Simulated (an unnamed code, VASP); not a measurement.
## One calculation of B, two programs

```
B
1.0
     1.39736   -2.75075    0.00000
     1.39736    2.75075    0.00000
     0.00000    0.00000    7.07225
B
6
Direct
  0.15338 0.84662 0.77602
  0.84662 0.15338 0.77602
  0.84662 0.15338 0.22398
  0.15338 0.84662 0.22398
  0.34731 0.65269 0.00000
  0.65269 0.34731 0.00000
```

Alike in both runs: functional PBE; k mesh 16 × 16 × 6; occupations gaussian, width 0.1 eV; no spin polarisation.

The unnamed code relaxed the structure, and its values are those at the end. VASP's run is a single point on that final structure, the one shown.

|  | VASP | unnamed code |
| --- | --- | --- |
| version | VASP 6.6.1 | unnamed code |
| potentials or method | VASP PAW PBE potentials, release 64 (B) | scalar-relativistic, plane waves, PAW |
| plane-wave cutoff (eV) | 520 | 420 |
| valence electrons in the cell | 18 | 18 |

|  | VASP | unnamed code | unnamed code less VASP |
| --- | --- | --- | --- |
| gap on the k mesh at the Fermi level (eV) | none | none | - |
| pressure (GPa) | 0.0 | 0.0 | -0.01 |

A gap of «none» marks a metal or a gap that the smearing closes. With one functional, cell and mesh, what is left measures potentials, basis and numerics.

Run times:

|  | unnamed code | VASP |
| --- | --- | --- |
| wall time | 102 s | not given |
| run on | 1 thread | 1 core |
| processor | Arm Neoverse V1 | Intel Xeon Platinum 8488C (Sapphire Rapids) |
| launch command | `dft run input.yaml --threads 1 --pin off --max-ram 2560MiB --backend cpu --events-out ev --progress --plain --runs-dir out` | `mpirun -np 1 vasp_std > vasp.out` |

Each run was timed once on a host shared with other jobs, which can slow it. The unnamed code's time covers its whole relaxation, of 6 steps. The unnamed code was a development build. These times show the scale of the cost.
